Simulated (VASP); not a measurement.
# SmO3 (Pm-3m) in VASP: single point with PBE

Aim: the single point of SmO3 with PBE.

Everything below comes from runs of VASP 6.6.1. Logs are shortened: lines on timing, memory, paths and dates and some standing lists are left out, and cuts for length are marked.

**1. The cell of the first run**

Symmetry: Pm-3m, No. 221, cubic system. The conventional cell has a = 3.548 Å, b = 3.548 Å, c = 3.548 Å, α = 90.00°, β = 90.00°, γ = 90.00°. Sm (site symmetry m-3m) has 12 O at 2.51 Å within 3.3 Å. O (site symmetry 4/mmm) has 4 Sm at 2.51 Å and 8 O at 2.51 Å within 3.3 Å.

The cell was generated, and may not be a known phase.

**2. Single point, PBE**

INCAR reads:

```
PREC     = Accurate       # precision mode
ENCUT    = 800            # plane-wave cutoff, eV
EDIFF    = 1E-6           # SCF threshold, eV
ISMEAR   = 0              # smearing method
SIGMA    = 0.1            # smearing width, eV
LREAL    = False          # projectors in reciprocal space
LASPH    = True           # aspherical terms in the spheres
NELM     = 300            # most SCF steps
ALGO     = All            # electronic algorithm
ISIF     = 2              # what is computed and relaxed
LWAVE    = False          # write WAVECAR
LCHARG   = False          # write CHGCAR
GGA      = PE             # functional
NBANDS   = 25             # bands
GGA_COMPAT= False        
LMAXMIX  = 6              # l up to which the mixer works
ISEARCH  = 1            
KPAR     = 4
```

KPOINTS reads:

```
regular mesh
0
Gamma
  14 14 14
```

POSCAR reads:

```
SmO3
1.0
    3.5482282161      0.0000000000      0.0000000000
    0.0000000000      3.5482282161      0.0000000000
    0.0000000000      0.0000000000      3.5482282161
Sm O
1 3
Direct
    0.0000000000      0.0000000000      0.0000000000
    0.0000000000      0.5000000000      0.5000000000
    0.5000000000      0.5000000000      0.0000000000
    0.5000000000      0.0000000000      0.5000000000
```

Potentials or basis: VASP PAW PBE potentials, release 64 (Sm, O).

On the command line:

```bash
$ cat potpaw_PBE.64/Sm/POTCAR potpaw_PBE.64/O/POTCAR > POTCAR
$ mpirun -np 4 vasp_std > vasp.out
```

OUTCAR:

```text
PREC = Accurate
   ENCUT = 800
   EDIFF = 1E-6
   ISMEAR = 0
   LREAL = False
   LASPH = True
   NELM = 300
   ISIF = 2
   GGA = PE

 ion  position               nearest neighbor table
   1  0.000  0.000  0.000-   2 2.51   3 2.51   4 2.51   2 2.51   4 2.51   2 2.51   3 2.51   2 2.51
                             3 2.51   4 2.51   4 2.51   3 2.51
   2  0.000  0.500  0.500-   1 2.51   1 2.51   1 2.51   1 2.51
   3  0.500  0.500  0.000-   1 2.51   1 2.51   1 2.51   1 2.51
   4  0.500  0.000  0.500-   1 2.51   1 2.51   1 2.51   1 2.51

  LATTYP: Found a simple cubic cell.
 ALAT       =     3.5482282161

  Lattice vectors:

 A1 = (   3.5482282161,   0.0000000000,   0.0000000000)
 A2 = (   0.0000000000,   3.5482282161,   0.0000000000)
 A3 = (   0.0000000000,   0.0000000000,   3.5482282161)

Analysis of symmetry for initial positions (statically):
=====================================================================
 Subroutine PRICEL returns:
 Original cell was already a primitive cell.

 Routine SETGRP: Setting up the symmetry group for a
 simple cubic supercell.

 Subroutine GETGRP returns: Found 48 space group operations
 (whereof 48 operations were pure point group operations)
 out of a pool of 48 trial point group operations.

The static configuration has the point symmetry O_h .

Analysis of symmetry for dynamics (positions and initial velocities):
=====================================================================
 Subroutine PRICEL returns:
 Original cell was already a primitive cell.

 Routine SETGRP: Setting up the symmetry group for a
 simple cubic supercell.

 Subroutine GETGRP returns: Found 48 space group operations
 (whereof 48 operations were pure point group operations)
 out of a pool of 48 trial point group operations.

The dynamic configuration has the point symmetry O_h .

 Subroutine INISYM returns: Found 48 space group operations
 (whereof 48 operations are pure point group operations),
 and found     1 'primitive' translations

----------------------------------------------------------------------------------------

                                     Primitive cell

  volume of cell :      44.6719

  direct lattice vectors                    reciprocal lattice vectors
     3.548228216  0.000000000  0.000000000     0.281830801  0.000000000  0.000000000
     0.000000000  3.548228216  0.000000000     0.000000000  0.281830801  0.000000000
     0.000000000  0.000000000  3.548228216     0.000000000  0.000000000  0.281830801

  length of vectors
     3.548228216  3.548228216  3.548228216     0.281830801  0.281830801  0.281830801

  position of ions in fractional coordinates (direct lattice)
     0.000000000  0.000000000  0.000000000
     0.000000000  0.500000000  0.500000000
     0.500000000  0.500000000  0.000000000
     0.500000000  0.000000000  0.500000000

  ion indices of the primitive-cell ions
   primitive index   ion index
                 1           1
                 2           2
                 3           3
                 4           4

----------------------------------------------------------------------------------------

 KPOINTS: regular mesh

Automatic generation of k-mesh.
 Grid dimensions read from file:
 generate k-points for:   14   14   14

 Generating k-lattice:

  Cartesian coordinates                     Fractional coordinates (reciprocal lattice)
     0.020130771  0.000000000  0.000000000     0.071428571  0.000000000  0.000000000
     0.000000000  0.020130771  0.000000000     0.000000000  0.071428571  0.000000000
     0.000000000  0.000000000  0.020130771     0.000000000  0.000000000  0.071428571

  Length of vectors
     0.020130771  0.020130771  0.020130771

  Shift w.r.t. Gamma in fractional coordinates (k-lattice)
     0.000000000  0.000000000  0.000000000

 Subroutine IBZKPT returns following result:
 ===========================================

 Found    120 irreducible k-points:

 Following reciprocal coordinates:
            Coordinates               Weight
  0.000000  0.000000  0.000000      1.000000
  0.071429  0.000000  0.000000      6.000000
  0.142857  0.000000  0.000000      6.000000
  0.214286  0.000000  0.000000      6.000000
  0.285714  0.000000  0.000000      6.000000
  0.357143  0.000000  0.000000      6.000000
[... 16 lines left out ...]
  0.285714  0.214286  0.000000     24.000000
  0.357143  0.214286  0.000000     24.000000
 [... further k-points ...]
   k-points           NKPTS =    120   k-points in BZ     NKDIM =    120   number of bands    NBANDS=     25
   number of dos      NEDOS =    301   number of ions     NIONS =      4
   total plane-waves  NPLWV =  46656
   dimension x,y,z NGX =    36 NGY =   36 NGZ =   36
   dimension x,y,z NGXF=    72 NGYF=   72 NGZF=   72
   ions per type =               1   3
   NGX,Y,Z   is equivalent  to a cutoff of  16.87, 16.87, 16.87 a.u.
   NGXF,Y,Z  is equivalent  to a cutoff of  33.73, 33.73, 33.73 a.u.
 SYSTEM =  unknown system
   PREC   = accura    normal or accurate (medium, high low for compatibility)
   ISTART =      0    job   : 0-new  1-cont  2-samecut
   ICHARG =      2    charge: 1-file 2-atom 10-const
   ISPIN  =      1    spin polarized calculation?
   LNONCOLLINEAR =      F non collinear calculations
   LSORBIT =      F    spin-orbit coupling
   LASPH  =      T    aspherical Exc in radial PAW
   ENCUT  =  800.0 eV  58.80 Ry    7.67 a.u.   8.18  8.18  8.18*2*pi/ulx,y,z
   NELM   =    300;   NELMIN=  2; NELMDL= -5     # of ELM steps
   EDIFF  = 0.1E-05   stopping-criterion for ELM
   LREAL  =      F    real-space projection
   EDIFFG = 0.1E-04   stopping-criterion for IOM
   NSW    =      0    number of steps for IOM
   IBRION =     -1    ionic relax: 0-MD 1-quasi-New 2-CG
   NFREE  =      0    steps in history (QN), initial steepest desc. (CG)
   ISIF   =      2    stress and relaxation
   ISYM   =      2    0-nonsym 1-usesym 2-fastsym
   POTIM  = 0.5000    time-step for ionic-motion
   TEBEG  =    0.0;   TEEND  =   0.0 temperature during run
   PSTRESS=    0.0 pullay stress
   NELECT =      34.0000    total number of electrons
   NUPDOWN=      -1.0000    fix difference up-down
   EMIN   =  10.00;   EMAX   =-10.00  energy-range for DOS
   EFERMI =   0.00;   METHOD = LEGACY
   ISMEAR =     0;   SIGMA  =   0.10  broadening in eV -4-tet -1-fermi 0-gaus
   EFERMI_NEDOS =   21; number of points for ismear=-14 and -15
   IALGO  =     58    algorithm
   IMIX   =      4    mixing-type and parameters
     AMIX     =   0.40;   BMIX     =  1.00
     AMIX_MAG =   1.60;   BMIX_MAG =  1.00
  volume/ion in A,a.u.               =      11.17        75.37
  Fermi-wavevector in a.u.,A,eV,Ry     =   1.494708  2.824588 30.397469  2.234151
  Thomas-Fermi vector in A             =   2.606946
   LORBIT       =      0    0 simple, 1 ext, 2 COOP (PROOUT), +10 PAW based schemes
   GGA     = PE    functional components
   LHFCALC =     F    Hartree Fock is set to
   AEXX    =    0.0000 exact exchange contribution
   IVDW    =     0    specifies the selected vdW correction
   LEPSILON=     F    determine dielectric tensor
   LRPA    =     F    only Hartree local field effects (RPA)
 non-spin polarized calculation
 Gauss-broadening in eV      SIGMA  =   0.10
  energy-cutoff  :      800.00
  volume of cell :       44.67
 maximum number of plane-waves:      2320
 NGX is ok and might be reduce to    36

 number of electron      33.9999995 magnetization

 Free energy of the ion-electron system (eV)
  ---------------------------------------------------
  ext. energy  EPLUGINS =         0.00000000
  ---------------------------------------------------
  free energy    TOTEN  =       -25.22096551 eV

  energy without entropy =      -25.06345887  energy(sigma->0) =      -25.14221219

 E-fermi :   2.9509     XC(G=0): -11.9853

 val. band max:        2.9521625650   @ k =   0.2857   0.2143   0.1429
 cond. band min:       2.9530464309   @ k =   0.4286   0.2143   0.0714
 fundamental gap:      0.0008838659
 Fermi energy:         2.9509359372

 k-point     1 :       0.0000    0.0000    0.0000
  band No.  band energies     occupation
      1     -35.6556      2.00000
      2     -15.4595      2.00000
      3     -14.9283      2.00000
      4     -14.9283      2.00000
      5     -14.9283      2.00000
      6     -13.0568      2.00000
[... 17 lines left out ...]
     24       6.7746      0.00000
     25       6.7757      0.00000

 k-point     2 :       0.0714    0.0000    0.0000
  band No.  band energies     occupation
      1     -35.6529      2.00000
      2     -15.6721      2.00000
      3     -14.9223      2.00000
      4     -14.9223      2.00000
      5     -14.7593      2.00000
      6     -13.0514      2.00000
[... 17 lines left out ...]
     24       6.9004      0.00000
     25       6.9587      0.00000

 k-point     3 :       0.1429    0.0000    0.0000
  band No.  band energies     occupation
      1     -35.6453      2.00000
      2     -16.0373      2.00000
      3     -14.9056      2.00000
      4     -14.9056      2.00000
      5     -14.5136      2.00000
      6     -13.0362      2.00000
[... 17 lines left out ...]
     24       7.2854      0.00000
     25       7.4444      0.00000

 k-point     4 :       0.2143    0.0000    0.0000
  band No.  band energies     occupation
      1     -35.6342      2.00000
      2     -16.4019      2.00000
      3     -14.8812      2.00000
      4     -14.8812      2.00000
      5     -14.3123      2.00000
      6     -13.0140      2.00000
[... 17 lines left out ...]
     24       7.8172      0.00000
     25       8.0478      0.00000
[... 477 lines left out ...]
 k-point    22 :       0.2143    0.2143    0.0000
  band No.  band energies     occupation
      1     -35.6136      2.00000
      2     -16.4654      2.00000
      3     -15.6316      2.00000
      4     -14.8357      2.00000
      5     -13.5810      2.00000
      6     -12.9985      2.00000
[... 17 lines left out ...]
     24       8.5242      0.00000
     25       8.9130      0.00000

 k-point    23 :       0.2857    0.2143    0.0000
  band No.  band energies     occupation
      1     -35.6017      2.00000
      2     -16.6026      2.00000
      3     -15.7221      2.00000
      4     -14.8093      2.00000
      5     -13.4069      2.00000
      6     -13.0571      2.00000
[... 17 lines left out ...]
     24       8.9740      0.00000
     25      10.2954      0.00000

 k-point    24 :       0.3571    0.2143    0.0000
  band No.  band energies     occupation
      1     -35.5909      2.00000
      2     -16.7651      2.00000
      3     -15.7151      2.00000
      4     -14.7853      2.00000
      5     -13.3001      2.00000
      6     -13.1257      2.00000
[... 17 lines left out ...]
     24       9.3926      0.00000
     25      10.4714      0.00000

 [... further k-points ...]

------------------------ aborting loop because EDIFF is reached ----------------------------------------

  FORCE on cell =-STRESS in cart. coord.  units (eV):
  Direction    XX          YY          ZZ          XY          YZ          ZX
  --------------------------------------------------------------------------------------
  -------------------------------------------------------------------------------------
  Total       -3.0686800     -3.0686800     -3.0686800      0.0000000      0.0000000     -0.0000000
  in kB     -110.0595035   -110.0595035   -110.0595035      0.0000000      0.0000000     -0.0000000
  external PRESSURE =    -110.0595035 kB  Pullay stress =       0.0000000 kB

 VOLUME and BASIS-vectors are now :
 -----------------------------------------------------------------------------
  energy-cutoff  :      800.00
  volume of cell :       44.67
      direct lattice vectors                 reciprocal lattice vectors
     3.548228216  0.000000000  0.000000000     0.281830801  0.000000000  0.000000000
     0.000000000  3.548228216  0.000000000     0.000000000  0.281830801  0.000000000
     0.000000000  0.000000000  3.548228216     0.000000000  0.000000000  0.281830801

 POSITION                                       TOTAL-FORCE (eV/Angst)
 -----------------------------------------------------------------------------------
      0.00000      0.00000      0.00000         0.000000      0.000000      0.000000
      0.00000      1.77411      1.77411         0.000000      0.000000      0.000000
      1.77411      1.77411      0.00000         0.000000      0.000000      0.000000
      1.77411      0.00000      1.77411         0.000000      0.000000      0.000000
 -----------------------------------------------------------------------------------
    total drift:                                0.000000      0.000000      0.000000

  FREE ENERGIE OF THE ION-ELECTRON SYSTEM (eV)
  ---------------------------------------------------
  free  energy   TOTEN  =       -25.2209655065 eV

  energy  without entropy=      -25.0634726320  energy(sigma->0) =      -25.14221907
```

Wall time 6.1 min (4 MPI ranks of Intel Xeon Platinum 8259CL at 2.50GHz (Skylake/Cascade Lake), shared host); peak memory 0.62 GiB.

Results:

| Quantity | Value |
| --- | --- |
| Free energy | -25.2210 eV |
| Pressure | -11.0 GPa |
| Band gap on the k mesh | zero (bands 17 and 18 overlap by 0.15 eV) |

Levels at points of the mesh, in eV from the Fermi level:
| k point | band 13 | band 14 | band 15 | band 16 | band 17 | band 18 | band 19 | band 20 | band 21 | band 22 |
| --- | --- | --- | --- | --- | --- | --- | --- | --- | --- | --- |
| (0.00, 0.00, 0.00) | -2.12 | -0.11 | 0.10 | 0.10 | 0.10 | 0.47 | 0.47 | 0.47 | 0.78 | 0.78 |
| (0.50, 0.00, 0.00) | -2.16 | -1.68 | -0.29 | -0.29 | -0.14 | -0.03 | 0.05 | 0.05 | 0.13 | 0.52 |
| (0.50, 0.50, 0.00) | -1.88 | -1.76 | -0.31 | -0.10 | -0.10 | 0.04 | 0.08 | 0.11 | 0.34 | 0.34 |
| (0.50, 0.50, 0.50) | -0.82 | -0.82 | -0.06 | -0.06 | -0.06 | 0.02 | 0.45 | 0.45 | 0.93 | 0.93 |

Caveat: the cell stands under tension; spin-orbit coupling is left out, which moves the levels of the heavy elements; the run has no spin polarisation; semilocal functionals describe open f shells poorly, which spoils levels, moments and volumes. Spin polarisation is off, so any magnetic state and its effect on volume and gap are missing.
